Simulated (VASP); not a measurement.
A run of VASP 6.6.1 is set up as follows.

File INCAR:

```
SYSTEM = GaAs
  ALGO = Normal
  EDIFF = 1E-6
  ENCUT = 500
  GGA = PE
  GGA_COMPAT = .False.
  ISIF = 2
  ISMEAR = 0
  LASPH = .True.
  LCHARG = .False.
  LREAL = .False.
  LWAVE = .False.
  NBANDS = 16
  NELM = 120
  PREC = Accurate
  SIGMA = 0.1
```

Contents of KPOINTS:

```
k-points
0
Gamma
  6 6 6
  0 0 0
```

The input POSCAR:

```
GaAs
1.0
    0.0000000000      2.8750910500      2.8750910500
    2.8750910500      0.0000000000      2.8750910500
    2.8750910500      2.8750910500      0.0000000000
Ga As
1 1
Direct
    0.0000000000      0.0000000000      0.0000000000
    0.2500000000      0.2500000000      0.2500000000
```

Potentials or basis: VASP PAW PBE potentials, release 64 (Ga_d, As).

Launch:

```bash
$ cat potpaw_PBE.64/Ga_d/POTCAR potpaw_PBE.64/As/POTCAR > POTCAR
$ mpirun -np 1 vasp_std > vasp.out
```

(1) Predict the band gap on the k mesh.

(2) What does it give for the pressure?

Answers

(1) 0.14 eV.

(2) 0.0 GPa.

Caveat: semilocal functionals underestimate gaps, and a narrow one can read as zero.

Timing: the PBE single point behind this (2 atoms in its input) took 13 s of wall time on one MPI rank of Intel Xeon 8481C. The host was shared with other jobs.
